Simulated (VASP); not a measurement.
A run of VASP 6.6.1 is set up as follows.

The input INCAR:

```
SYSTEM = BN
  PREC = Accurate
  ENCUT = 600
  EDIFF = 1E-6
  ISMEAR = 0
  SIGMA = 0.02
  LREAL = .FALSE.
  LASPH = .TRUE.
  NELM = 120
  ALGO = Normal
  ISIF = 2
  LWAVE = .FALSE.
  LCHARG = .TRUE.
  GGA = PE
  IVDW = 12
  LELF = .TRUE.
  LVHAR = .TRUE.
  NBANDS = 11
  GGA_COMPAT = .FALSE.
```

The input KPOINTS:

```
regular mesh
0
G
  12 12 12
  0 0 0
```

POSCAR

```
BN
1.0
    1.2530589412      0.7234539170      3.2984862701
   -1.2530589412      0.7234539170      3.2984862701
    0.0000000000     -1.4469078340      3.2984862701
B N
1 1
Direct
    0.9996960430      0.9996960430      0.9996960430
    0.3327369570      0.3327369570      0.3327369570
```

Potentials or basis: VASP PAW PBE potentials, release 64 (B, N).

Launch:

```sh
$ cat potpaw_PBE.64/B/POTCAR potpaw_PBE.64/N/POTCAR > POTCAR
$ mpirun -np 1 vasp_std > vasp.out
```

Predict the dispersion energy per atom.

-0.142 eV.

Estimate the pressure.

-0.1 GPa.

Stress tensor (GPa, compression positive):
```
-0.01  0.00  0.00
 0.00 -0.01  0.00
 0.00  0.00 -0.28
```

Run time: the PBE+D3(BJ) single point behind this (2 atoms in its input) took 60 s of wall time on one MPI rank of AMD EPYC 7R13 (Zen 3). The host was shared with other jobs, which can slow a run.
